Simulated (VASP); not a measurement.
# Ga2S in VASP: a series of runs, part 2 of 3

VASP 6.6.1. The steps go on from the part before.

## (3) Relaxation of cell and atoms, PBE

This run uses another cell than the first one, of 17.95 Å³/atom.

Contents of INCAR:

```
SYSTEM = Ga2S
  ALGO = Normal
  EDIFF = 1E-6
  EDIFFG = -0.08
  ENCUT = 600
  GGA = PE
  IBRION = 2
  ISIF = 3
  ISMEAR = 0
  LASPH = .TRUE.
  LCHARG = .FALSE.
  LREAL = .FALSE.
  LWAVE = .FALSE.
  NELM = 100
  NSW = 36
  PREC = Accurate
  SIGMA = 0.15
```

Contents of KPOINTS:

```
k-points
0
G
  4 4 3
  0 0 0
```

Contents of POSCAR:

```
Ga2S
1.0
    3.1851958700     -1.8507036600      0.0000000000
    3.1851958700      1.8507036600      0.0000000000
   -0.0094690300      0.0000000000      4.5679398400
Ga S
2 1
Direct
    0.3186658900      0.3186658900      0.2891211500
    0.6813341100      0.6813341100      0.7108788500
    0.0000000000      0.0000000000      0.0000000000
```

Potentials or basis: VASP PAW PBE potentials, release 64 (Ga_d, S).

Started as:

```
cat potpaw_PBE.64/Ga_d/POTCAR potpaw_PBE.64/S/POTCAR > POTCAR
mpirun -np 1 vasp_std > vasp.out
```

OUTCAR:

```text
SYSTEM = Ga2S
   EDIFF = 1E-6
   EDIFFG = -0.08
   ENCUT = 600
   GGA = PE
   IBRION = 2
   ISIF = 3
   ISMEAR = 0
   LASPH = .TRUE.
   LREAL = .FALSE.
   NELM = 100
   NSW = 36
   PREC = Accurate

 ion  position               nearest neighbor table
   1  0.319  0.319  0.289-   3 2.42   3 2.55   3 2.55   2 2.81   2 2.81
   2  0.681  0.681  0.711-   3 2.42   3 2.55   3 2.55   1 2.81   1 2.81
   3  0.000  0.000  0.000-   1 2.42   2 2.42   2 2.55   2 2.55   1 2.55   1 2.55

  LATTYP: Found a base centered monoclinic cell.
 ALAT       =     6.3703917400
 B/A-ratio  =     0.5810329209
 C/A-ratio  =     0.7170594589
 COS(beta)  =    -0.0020729278

  Lattice vectors:

[... 180 lines left out ...]
  --------------------------------------------------------------------------------------
  -------------------------------------------------------------------------------------
  Total        3.8278462      2.3265882      2.5858986      0.0000000      0.0000000      0.7385112
  in kB      113.8784800     69.2160330     76.9305200      0.0000000      0.0000000     21.9707201
  external PRESSURE =      86.6750110 kB  Pullay stress =       0.0000000 kB
[... 209 lines left out ...]
--------------------------------------- Ionic step        7  -------------------------------------------

 number of electron      32.0000015 magnetization

 Free energy of the ion-electron system (eV)
  ---------------------------------------------------
  ext. energy  EPLUGINS =         0.00000000
  ---------------------------------------------------
  free energy    TOTEN  =       -10.77395566 eV

  energy without entropy =      -10.76981613  energy(sigma->0) =      -10.77188590

 E-fermi :   5.6836     XC(G=0): -10.2598

 val. band max:        5.5225690297   @ k =  -0.2500   0.0000   0.3333
 cond. band min:       5.8049776744   @ k =   0.2500   0.2500   0.3333
 fundamental gap:      0.2824086447
 Fermi energy:         5.6836170347

 k-point     1 :       0.0000    0.0000    0.0000
  band No.  band energies     occupation
      1      -9.8906      2.00000
      2      -9.8727      2.00000
      3      -9.8230      2.00000
      4      -9.8053      2.00000
      5      -9.8002      2.00000
      6      -9.7103      2.00000
[... 410 lines left out ...]
  FREE ENERGIE OF THE ION-ELECTRON SYSTEM (eV)
  ---------------------------------------------------
  free  energy   TOTEN  =       -10.7739556643 eV

  energy  without entropy=      -10.7698161280  energy(sigma->0) =      -10.77188590

 reached required accuracy - stopping structural energy minimisation
```

OSZICAR:

```text
N       E                     dE             d eps       ncg     rms          rms(c)
DAV:   1     0.193080323733E+03    0.19308E+03   -0.17323E+04   696   0.293E+03
DAV:   2     0.862586829098E+01   -0.18445E+03   -0.17696E+03   752   0.463E+02
DAV:   3    -0.982811989732E+01   -0.18454E+02   -0.17719E+02   744   0.120E+02
[... 62 lines left out ...]
DAV:   4    -0.107738878455E+02    0.31220E-02   -0.10053E-02   820   0.114E+00    0.955E-02
DAV:   5    -0.107739567391E+02   -0.68894E-04   -0.18113E-03   776   0.444E-01    0.412E-02
DAV:   6    -0.107739574994E+02   -0.76021E-06   -0.81528E-05   944   0.847E-02    0.267E-02
DAV:   7    -0.107739556325E+02    0.18668E-05   -0.83345E-06   860   0.372E-02    0.775E-03
DAV:   8    -0.107739556643E+02   -0.31727E-07   -0.18136E-06   528   0.156E-02
   7 F= -.10773956E+02 E0= -.10771886E+02  d E =-.287198E-01
```

CONTCAR:

```text
Ga2S
   1.00000000000000
     3.3033339248724265   -1.9246549006093685    0.0161668866797651
     3.3033339248724265    1.9246549006093685    0.0161668866797651
     0.0125722265971483    0.0000000000000000    4.7713482520555672
  Ga              S
     2     1
Direct
     0.3235609574341765    0.3235609574341765    0.3112210094694968
     0.6764390425658235    0.6764390425658235    0.6887789905305033
     0.0000000000000000    0.0000000000000000    0.0000000000000000

  0.00000000E+00  0.00000000E+00  0.00000000E+00
  0.00000000E+00  0.00000000E+00  0.00000000E+00
  0.00000000E+00  0.00000000E+00  0.00000000E+00
```

It took 1.8 min on 1 thread of Intel Xeon Platinum 8259CL at 2.50GHz (Skylake/Cascade Lake), shared host; peak memory 0.19 GiB.

Results:

```yaml
Free_energy: -10.7740 eV
Relaxed_volume: 20.22 Å³/atom
Relaxed_cell: a = 3.823 Å, b = 3.823 Å, c = 4.771 Å, α = 89.63°, β = 89.63°, γ = 60.45°
Space_group_after_relaxing_to_0.1_Å: C2/m (No. 12)
Energy_gained_by_relaxing: 86.4 meV/atom
Ionic_steps: 7
Pressure_after_relaxing: -0.4 GPa
Largest_force_after_relaxing: 0.066 eV/Å
Band_gap_on_the_k_mesh: zero (bands 16 and 17 overlap by 1.72 eV)
```

Forces in eV/Å, atoms in the order of the input:
```
Ga   0.065  0.000 -0.005
Ga  -0.065  0.000  0.005
S    0.000  0.000  0.000
```

Step by step:
```
step  energy change (eV)  largest force (eV/Å)  pressure (GPa)  volume (Å³)
   1              0.0000                0.9453            8.67        53.85
   2             -0.2303                0.2955           -0.53        61.77
   3             -0.2305                0.3105           -0.33        61.51
   4             -0.2416                0.2567           -0.23        61.31
   5             -0.2568                0.1135           -0.37        60.88
   6             -0.2403                0.3565           -0.23        60.00
   7             -0.2592                0.0656           -0.36        60.67
```

Final structure:
```yaml
crystal:
  lattice:
    - [3.30333, -1.92465, 0.01617]
    - [3.30333, 1.92465, 0.01617]
    - [0.01257, 0.00000, 4.77135]
  atoms:
    - { symbol: Ga, position: [0.32356, 0.32356, 0.31122] }
    - { symbol: Ga, position: [0.67644, 0.67644, 0.68878] }
    - { symbol: S, position: [0.00000, 0.00000, 0.00000] }
```

Levels at points of the mesh, in eV from the Fermi level:
| k point | band 14 | band 15 | band 16 | band 17 | band 18 | band 19 |
| --- | --- | --- | --- | --- | --- | --- |
| (0.00, 0.00, 0.00) | -3.09 | -2.95 | 0.66 | 1.71 | 1.98 | 2.14 |
| (0.50, 0.00, 0.00) | -4.39 | -4.13 | -2.63 | -0.95 | 2.79 | 3.18 |
| (0.50, 0.50, 0.00) | -4.19 | -4.17 | -2.86 | -1.07 | 2.98 | 2.99 |

Caveat: the k points lie up to 0.47 Å⁻¹ apart in the final cell, too coarse for converged energies and pressures of a metal; the relaxation stopped at a loose force limit of 0.08 eV/Å, so its end isn't a converged minimum.

## (4) Single point, PBE

Contents of INCAR:

```
SYSTEM = Ga2S
PREC     = Accurate       ! precision mode
ENCUT    = 520            ! plane-wave cutoff, eV
EDIFF    = 1E-7           ! SCF threshold, eV
ISMEAR   = 0              ! smearing method
SIGMA    = 0.2            ! smearing width, eV
LREAL    = .False.        ! projectors in reciprocal space
LASPH    = .True.         ! aspherical terms in the spheres
NELM     = 60             ! most SCF steps
ALGO     = Normal         ! electronic algorithm
ISIF     = 2              ! what is computed and relaxed
LWAVE    = .False.        ! write WAVECAR
LCHARG   = .False.        ! write CHGCAR
GGA      = PE             ! functional
NBANDS   = 41             ! bands
```

Contents of KPOINTS:

```
regular mesh
0
Gamma
  6 4 4
  0 0 0
```

Contents of POSCAR:

```
Ga2S
1.0
   -3.2558452220      1.8802048212     -0.0084468406
    0.0023238130     -0.0109866101     -4.9838108063
   -3.2073940402     -5.5538006411     -0.0261239184
Ga S
4 2
Direct
    0.4999079969      0.3124336910      0.8304150593
    0.9998874481      0.3125074656      0.3306005093
    0.0000521314      0.6875697120      0.6695762437
    0.5000170561      0.6875308011      0.1693625754
    1.0000444193      0.9999442915      1.0000112384
    0.5000909480      0.0000140388      0.5000343738
```

Started as:

```
cat potpaw_PBE.64/Ga_d/POTCAR potpaw_PBE.64/S/POTCAR > POTCAR
mpirun -np 1 vasp_std > vasp.out
```

Run time: 4.3 min. Hardware: 1 thread of Intel Xeon Platinum 8259CL at 2.50GHz (Skylake/Cascade Lake), shared host; peak memory 0.34 GiB.

It converged, with:

| Quantity | Value |
| --- | --- |
| Free energy | -21.4101 eV |
| Pressure | 0.1 GPa |
| Largest force | 0.005 eV/Å |
| Band gap on the k mesh | zero (bands 32 and 33 overlap by 1.86 eV) |

Forces in eV/Å, atoms in the order of the input:
```
Ga  -0.003 -0.004  0.000
Ga  -0.003 -0.003  0.000
Ga   0.003  0.004  0.000
Ga   0.002  0.002  0.001
S    0.001  0.001 -0.001
S    0.000 -0.001  0.000
```

Levels at points of the mesh, in eV from the Fermi level:
```csv
k point,band 29,band 30,band 31,band 32,band 33,band 34,band 35,band 36
"(0.00, 0.00, 0.00)",-2.71,-2.46,-2.43,-1.10,1.30,2.51,2.62,2.86
"(0.50, 0.00, 0.00)",-3.20,-3.20,-1.21,-1.21,0.44,0.44,0.67,0.67
"(0.00, 0.50, 0.00)",-2.40,-1.92,-1.78,-0.56,0.19,1.17,3.93,4.01
"(0.50, 0.50, 0.00)",-3.58,-3.58,-2.98,-2.98,1.97,1.97,2.97,2.97
"(0.00, 0.00, 0.50)",-3.17,-3.16,-0.87,-0.87,2.05,2.05,3.25,3.25
"(0.50, 0.00, 0.50)",-3.59,-3.58,-2.70,-2.70,-1.07,-1.06,3.16,3.16
"(0.00, 0.50, 0.50)",-2.40,-2.40,-0.57,-0.56,1.34,1.34,2.04,2.05
"(0.50, 0.50, 0.50)",-3.30,-3.29,-0.55,-0.55,0.27,0.27,1.37,1.37
```

## (5) Single point, PBE

Contents of INCAR:

```
  ALGO = Normal
  EDIFF = 1E-7
  ENCUT = 520
  GGA = PE
  ISIF = 2
  ISMEAR = 0
  LASPH = T
  LCHARG = F
  LREAL = F
  LWAVE = F
  NBANDS = 41
  NELM = 60
  PREC = Accurate
  SIGMA = 0.2
```

Contents of KPOINTS:

```
k-points
0
Gamma
  6 4 4
```

Contents of POSCAR:

```
Ga2S
1.0
   -3.2450853703      1.8737388479     -0.0068621815
    0.0104962183      0.0000000000     -4.9550990201
   -3.2450853703     -5.6212165436     -0.0068621815
Ga S
4 2
Direct
    0.4999926687      0.3126421356      0.8333308896
    0.9999926687      0.3126421356      0.3333308896
    0.0000073313      0.6873578644      0.6666691104
    0.5000073313      0.6873578644      0.1666691104
    1.0000000000      1.0000000000      1.0000000000
    0.5000000000      0.0000000000      0.5000000000
```

Started as:

```
cat potpaw_PBE.64/Ga_d/POTCAR potpaw_PBE.64/S/POTCAR > POTCAR
mpirun -np 1 vasp_std > vasp.out
```

Run time: 3.8 min. Hardware: 1 thread of Intel Xeon Platinum 8259CL at 2.50GHz (Skylake/Cascade Lake), shared host; peak memory 0.33 GiB.

Results (log left out):

```yaml
Free_energy: -21.4078 eV
Pressure: 0.1 GPa
Largest_force: 0.023 eV/Å
Band_gap_on_the_k_mesh: zero (bands 32 and 33 overlap by 1.82 eV)
```

Forces in eV/Å, atoms in the order of the input:
```
Ga   0.010  0.018  0.009
Ga   0.010  0.018  0.009
Ga  -0.010 -0.018 -0.009
Ga  -0.010 -0.018 -0.009
S    0.000  0.000  0.000
S    0.000  0.000  0.000
```

Stress tensor (GPa, compression positive):
```
 0.16 -0.23 -0.04
-0.23 -0.12 -0.06
-0.04 -0.06  0.14
```

Levels at points of the mesh, in eV from the Fermi level:
```
           k point  band 28  band 29  band 30  band 31  band 32  band 33  band 34  band 35  band 36  band 37
(0.00, 0.00, 0.00)    -3.67    -2.69    -2.50    -2.50    -1.05     1.24     2.46     2.64     2.64     3.15
(0.50, 0.00, 0.00)    -4.24    -3.17    -3.17    -1.22    -1.22     0.42     0.42     0.59     0.59     1.46
(0.00, 0.50, 0.00)    -2.46    -2.46    -1.87    -1.81    -0.58     0.20     1.24     3.96     3.96     3.98
(0.50, 0.50, 0.00)    -4.81    -3.63    -3.63    -3.00    -3.00     1.96     1.96     2.96     2.96     3.23
(0.00, 0.00, 0.50)    -4.13    -3.16    -3.16    -0.93    -0.93     2.01     2.01     3.28     3.28     3.30
(0.50, 0.00, 0.50)    -4.09    -3.67    -3.67    -2.69    -2.69    -1.05    -1.05     3.15     3.15     3.44
(0.00, 0.50, 0.50)    -2.96    -2.44    -2.44    -0.61    -0.61     1.27     1.27     2.09     2.09     2.11
(0.50, 0.50, 0.50)    -5.74    -3.36    -3.36    -0.58    -0.58     0.20     0.20     1.24     1.24     3.98
```

(Continued in part 3 of 3.)

The gap in the log of VASP goes by the Fermi energy; the results here count the filled bands.